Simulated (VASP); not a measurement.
# AlCo2 (P6/mmm) in VASP: single point with PBE

Aim: the single point of AlCo2 with PBE.

Everything below comes from runs of VASP 6.6.1. Logs are shortened: lines on timing, memory, paths and dates and some standing lists are left out, and cuts for length are marked.

## Step 1: The cell of the first run

Symmetry: P6/mmm, No. 191, hexagonal system. The conventional cell has a = 3.948 Å, b = 3.948 Å, c = 2.586 Å, α = 90.00°, β = 90.00°, γ = 120.00°. Al (site symmetry 6/mmm) has 2 Al at 2.59 Å and 12 Co at 2.62 Å within 3.4 Å. Co (site symmetry -6m2) has 5 Co at 2.28 to 2.59 Å and 6 Al at 2.62 Å within 3.0 Å.

The cell was generated, and may not be a known phase.

## Step 2: Single point, PBE

Input file INCAR:

```
PREC = Accurate ; ENCUT = 690
EDIFF = 1E-6 ; ISMEAR = 0
SIGMA = 0.1 ; LREAL = F
LASPH = T ; NELM = 120
ALGO = Normal ; ISIF = 2
LWAVE = F ; LCHARG = T
GGA = PE ; LELF = T
LVHAR = T ; NBANDS = 26
GGA_COMPAT = F
```

Input file KPOINTS:

```
regular mesh
0
Gamma
  12 12 18
```

Input file POSCAR:

```
AlCo2
1.0
    3.9475736521      0.0000000000      0.0000000000
   -1.9737868260      3.4186990660      0.0000000000
    0.0000000000      0.0000000000      2.5861557133
Al Co
1 2
Direct
    0.0000000000      0.0000000000      0.0000000000
    0.3333333333      0.6666666667      0.5000000000
    0.6666666667      0.3333333333      0.5000000000
```

Potentials or basis: VASP PAW PBE potentials, release 64 (Al, Co_sv).

The run is started by

```sh
> cat potpaw_PBE.64/Al/POTCAR potpaw_PBE.64/Co_sv/POTCAR > POTCAR
> mpirun -np 1 vasp_std > vasp.out
```

OUTCAR:

```text
PREC = Accurate
   ENCUT = 690
   EDIFF = 1E-6
   ISMEAR = 0
   LREAL = F
   LASPH = T
   NELM = 120
   ISIF = 2
   GGA = PE

 ion  position               nearest neighbor table
   1  0.000  0.000  0.000-   2 2.62   3 2.62   2 2.62   3 2.62   2 2.62   2 2.62   3 2.62   3 2.62
                             3 2.62   3 2.62   2 2.62   2 2.62
   2  0.333  0.667  0.500-   3 2.28   3 2.28   3 2.28   1 2.62   1 2.62   1 2.62   1 2.62   1 2.62
                             1 2.62
   3  0.667  0.333  0.500-   2 2.28   2 2.28   2 2.28   1 2.62   1 2.62   1 2.62   1 2.62   1 2.62
                             1 2.62

  LATTYP: Found a hexagonal cell.
 ALAT       =     3.9475736521
 C/A-ratio  =     0.6551253862

  Lattice vectors:

 A1 = (   3.9475736521,   0.0000000000,   0.0000000000)
 A2 = (  -1.9737868260,   3.4186990660,   0.0000000000)
 A3 = (   0.0000000000,   0.0000000000,   2.5861557133)

Analysis of symmetry for initial positions (statically):
=====================================================================
 Subroutine PRICEL returns:
 Original cell was already a primitive cell.

 Routine SETGRP: Setting up the symmetry group for a
 hexagonal supercell.

 Subroutine GETGRP returns: Found 24 space group operations
 (whereof 24 operations were pure point group operations)
 out of a pool of 24 trial point group operations.

The static configuration has the point symmetry D_6h.

Analysis of symmetry for dynamics (positions and initial velocities):
=====================================================================
 Subroutine PRICEL returns:
 Original cell was already a primitive cell.

 Routine SETGRP: Setting up the symmetry group for a
 hexagonal supercell.

 Subroutine GETGRP returns: Found 24 space group operations
 (whereof 24 operations were pure point group operations)
 out of a pool of 24 trial point group operations.

The dynamic configuration has the point symmetry D_6h.

 Subroutine INISYM returns: Found 24 space group operations
 (whereof 24 operations are pure point group operations),
 and found     1 'primitive' translations

----------------------------------------------------------------------------------------

                                     Primitive cell

  volume of cell :      34.9016

  direct lattice vectors                    reciprocal lattice vectors
     3.947573652  0.000000000  0.000000000     0.253320163  0.146254464  0.000000000
    -1.973786826  3.418699066  0.000000000     0.000000000  0.292508928  0.000000000
     0.000000000  0.000000000  2.586155713     0.000000000  0.000000000  0.386674319

  length of vectors
     3.947573652  3.947573652  2.586155713     0.292508928  0.292508928  0.386674319

  position of ions in fractional coordinates (direct lattice)
     0.000000000  0.000000000  0.000000000
     0.333333333  0.666666667  0.500000000
     0.666666667  0.333333333  0.500000000

  ion indices of the primitive-cell ions
   primitive index   ion index
                 1           1
                 2           2
                 3           3

----------------------------------------------------------------------------------------

 KPOINTS: regular mesh

Automatic generation of k-mesh.
 Grid dimensions read from file:
 generate k-points for:   12   12   18

 Generating k-lattice:

  Cartesian coordinates                     Fractional coordinates (reciprocal lattice)
     0.021110014  0.012187872  0.000000000     0.083333333 -0.000000000  0.000000000
     0.000000000  0.024375744  0.000000000     0.000000000  0.083333333  0.000000000
     0.000000000  0.000000000  0.021481907     0.000000000  0.000000000  0.055555556

  Length of vectors
     0.024375744  0.024375744  0.021481907

  Shift w.r.t. Gamma in fractional coordinates (k-lattice)
     0.000000000  0.000000000  0.000000000

 Subroutine IBZKPT returns following result:
 ===========================================

 Found    190 irreducible k-points:

 Following reciprocal coordinates:
            Coordinates               Weight
  0.000000  0.000000  0.000000      1.000000
  0.083333 -0.000000  0.000000      6.000000
  0.166667 -0.000000  0.000000      6.000000
  0.250000  0.000000  0.000000      6.000000
  0.333333 -0.000000  0.000000      6.000000
  0.416667  0.000000  0.000000      6.000000
[... 16 lines left out ...]
  0.250000  0.000000  0.055556     12.000000
  0.333333 -0.000000  0.055556     12.000000
 [... further k-points ...]
   k-points           NKPTS =    190   k-points in BZ     NKDIM =    190   number of bands    NBANDS=     26
   number of dos      NEDOS =    301   number of ions     NIONS =      3
   total plane-waves  NPLWV =  31104
   dimension x,y,z NGX =    36 NGY =   36 NGZ =   24
   dimension x,y,z NGXF=    72 NGYF=   72 NGZF=   48
   ions per type =               1   2
   NGX,Y,Z   is equivalent  to a cutoff of  15.16, 15.16, 15.43 a.u.
   NGXF,Y,Z  is equivalent  to a cutoff of  30.32, 30.32, 30.86 a.u.
 SYSTEM =  unknown system
   PREC   = accura    normal or accurate (medium, high low for compatibility)
   ISTART =      0    job   : 0-new  1-cont  2-samecut
   ICHARG =      2    charge: 1-file 2-atom 10-const
   ISPIN  =      1    spin polarized calculation?
   LNONCOLLINEAR =      F non collinear calculations
   LSORBIT =      F    spin-orbit coupling
   LASPH  =      T    aspherical Exc in radial PAW
   ENCUT  =  690.0 eV  50.71 Ry    7.12 a.u.   8.45  8.45  5.54*2*pi/ulx,y,z
   NELM   =    120;   NELMIN=  2; NELMDL= -5     # of ELM steps
   EDIFF  = 0.1E-05   stopping-criterion for ELM
   LREAL  =      F    real-space projection
   EDIFFG = 0.1E-04   stopping-criterion for IOM
   NSW    =      0    number of steps for IOM
   IBRION =     -1    ionic relax: 0-MD 1-quasi-New 2-CG
   NFREE  =      0    steps in history (QN), initial steepest desc. (CG)
   ISIF   =      2    stress and relaxation
   ISYM   =      2    0-nonsym 1-usesym 2-fastsym
   POTIM  = 0.5000    time-step for ionic-motion
   TEBEG  =    0.0;   TEEND  =   0.0 temperature during run
   PSTRESS=    0.0 pullay stress
   NELECT =      37.0000    total number of electrons
   NUPDOWN=      -1.0000    fix difference up-down
   EMIN   =  10.00;   EMAX   =-10.00  energy-range for DOS
   EFERMI =   0.00;   METHOD = LEGACY
   ISMEAR =     0;   SIGMA  =   0.10  broadening in eV -4-tet -1-fermi 0-gaus
   EFERMI_NEDOS =   21; number of points for ismear=-14 and -15
   IALGO  =     38    algorithm
   IMIX   =      4    mixing-type and parameters
     AMIX     =   0.40;   BMIX     =  1.00
     AMIX_MAG =   1.60;   BMIX_MAG =  1.00
  volume/ion in A,a.u.               =      11.63        78.51
  Fermi-wavevector in a.u.,A,eV,Ry     =   1.669271  3.154465 37.912160  2.786465
  Thomas-Fermi vector in A             =   2.754973
   LORBIT       =      0    0 simple, 1 ext, 2 COOP (PROOUT), +10 PAW based schemes
   GGA     = PE    functional components
   LHFCALC =     F    Hartree Fock is set to
   AEXX    =    0.0000 exact exchange contribution
   IVDW    =     0    specifies the selected vdW correction
   LEPSILON=     F    determine dielectric tensor
   LRPA    =     F    only Hartree local field effects (RPA)
 non-spin polarized calculation
 Gauss-broadening in eV      SIGMA  =   0.10
  energy-cutoff  :      690.00
  volume of cell :       34.90
 maximum number of plane-waves:      1469
 NGX is ok and might be reduce to    36

 number of electron      37.0000000 magnetization

 Free energy of the ion-electron system (eV)
  ---------------------------------------------------
  ext. energy  EPLUGINS =         0.00000000
  ---------------------------------------------------
  free energy    TOTEN  =       -18.39264555 eV

  energy without entropy =      -18.37003985  energy(sigma->0) =      -18.38134270

 E-fermi :  11.1832     XC(G=0): -12.7807

 val. band max:       11.1809766395   @ k =   0.2500   0.2500   0.1667
 cond. band min:      11.1842433437   @ k =   0.4167   0.1667   0.1667
 fundamental gap:      0.0032667042
 Fermi energy:        11.1831600181

 k-point     1 :       0.0000    0.0000    0.0000
  band No.  band energies     occupation
      1     -83.6315      2.00000
      2     -83.5480      2.00000
      3     -47.1421      2.00000
      4     -47.1421      2.00000
      5     -46.8624      2.00000
      6     -46.8624      2.00000
[... 18 lines left out ...]
     25      20.3271      0.00000
     26      21.9498      0.00000

 k-point     2 :       0.0833   -0.0000    0.0000
  band No.  band energies     occupation
      1     -83.6302      2.00000
      2     -83.5492      2.00000
      3     -47.1440      2.00000
      4     -47.1387      2.00000
      5     -46.8660      2.00000
      6     -46.8608      2.00000
[... 18 lines left out ...]
     25      20.7522      0.00000
     26      22.0686      0.00000

 k-point     3 :       0.1667   -0.0000    0.0000
  band No.  band energies     occupation
      1     -83.6266      2.00000
      2     -83.5529      2.00000
      3     -47.1483      2.00000
      4     -47.1284      2.00000
      5     -46.8767      2.00000
      6     -46.8565      2.00000
[... 18 lines left out ...]
     25      21.9656      0.00000
     26      22.4160      0.00000

 k-point     4 :       0.2500    0.0000    0.0000
  band No.  band energies     occupation
      1     -83.6209      2.00000
      2     -83.5586      2.00000
      3     -47.1540      2.00000
      4     -47.1131      2.00000
      5     -46.8926      2.00000
      6     -46.8507      2.00000
[... 18 lines left out ...]
     25      22.9664      0.00000
     26      23.7389      0.00000
[... 496 lines left out ...]
      1     -83.6262      2.00000
      2     -83.5526      2.00000
      3     -47.1479      2.00000
      4     -47.1281      2.00000
      5     -46.8764      2.00000
      6     -46.8561      2.00000
[... 18 lines left out ...]
     25      21.6137      0.00000
     26      22.0073      0.00000

 k-point    23 :       0.2500    0.0000    0.0556
  band No.  band energies     occupation
      1     -83.6205      2.00000
      2     -83.5583      2.00000
      3     -47.1536      2.00000
      4     -47.1126      2.00000
      5     -46.8923      2.00000
      6     -46.8504      2.00000
[... 18 lines left out ...]
     25      22.1608      0.00000
     26      23.7990      0.00000

 k-point    24 :       0.3333   -0.0000    0.0556
  band No.  band energies     occupation
      1     -83.6135      2.00000
      2     -83.5653      2.00000
      3     -47.1592      2.00000
      4     -47.0946      2.00000
      5     -46.9105      2.00000
      6     -46.8447      2.00000
[... 18 lines left out ...]
     25      22.9150      0.00000
     26      25.6684      0.00000

 [... further k-points ...]

------------------------ aborting loop because EDIFF is reached ----------------------------------------

  FORCE on cell =-STRESS in cart. coord.  units (eV):
  Direction    XX          YY          ZZ          XY          YZ          ZX
  --------------------------------------------------------------------------------------
  -------------------------------------------------------------------------------------
  Total       -0.1742194     -0.1742194     -0.1752019     -0.0000000     -0.0000000      0.0000000
  in kB       -7.9976286     -7.9976286     -8.0427344     -0.0000000     -0.0000000      0.0000000
  external PRESSURE =      -8.0126639 kB  Pullay stress =       0.0000000 kB

 VOLUME and BASIS-vectors are now :
 -----------------------------------------------------------------------------
  energy-cutoff  :      690.00
  volume of cell :       34.90
      direct lattice vectors                 reciprocal lattice vectors
     3.947573652  0.000000000  0.000000000     0.253320163  0.146254464  0.000000000
    -1.973786826  3.418699066  0.000000000     0.000000000  0.292508928  0.000000000
     0.000000000  0.000000000  2.586155713     0.000000000  0.000000000  0.386674319

 POSITION                                       TOTAL-FORCE (eV/Angst)
 -----------------------------------------------------------------------------------
      0.00000      0.00000      0.00000         0.000000      0.000000     -0.000000
     -0.00000      2.27913      1.29308        -0.000000     -0.000000      0.000000
      1.97379      1.13957      1.29308         0.000000      0.000000     -0.000000
 -----------------------------------------------------------------------------------
    total drift:                                0.000000      0.000000     -0.000000

  FREE ENERGIE OF THE ION-ELECTRON SYSTEM (eV)
  ---------------------------------------------------
  free  energy   TOTEN  =       -18.3926455505 eV

  energy  without entropy=      -18.3700398512  energy(sigma->0) =      -18.38134270
```

It took 2.5 min on 1 thread of Intel Xeon 6975P-C (Granite Rapids), shared host; peak memory 0.34 GiB.

What came out:

| Quantity | Value |
| --- | --- |
| Free energy | -18.3926 eV |
| Pressure | -0.8 GPa |
| Band gap on the k mesh | zero (an odd number of electrons rules out a gap without spin polarisation) |

Levels at points of the mesh, in eV from the Fermi level:
```
           k point  band 17  band 18  band 19  band 20  band 21  band 22
(0.00, 0.00, 0.00)    -1.04    -0.05    -0.05     3.60     3.60     4.06
(0.50, 0.00, 0.00)    -1.00    -0.47    -0.27     0.14     0.17     4.32
(0.00, 0.00, 0.50)    -1.41    -1.41     0.80     0.96     7.38     7.38
(0.50, 0.00, 0.50)    -0.19     0.36     1.07     1.17     2.65     2.78
```

Caveat: the run has no spin polarisation. Spin polarisation is off, so any magnetic state and its effect on volume and gap are missing.
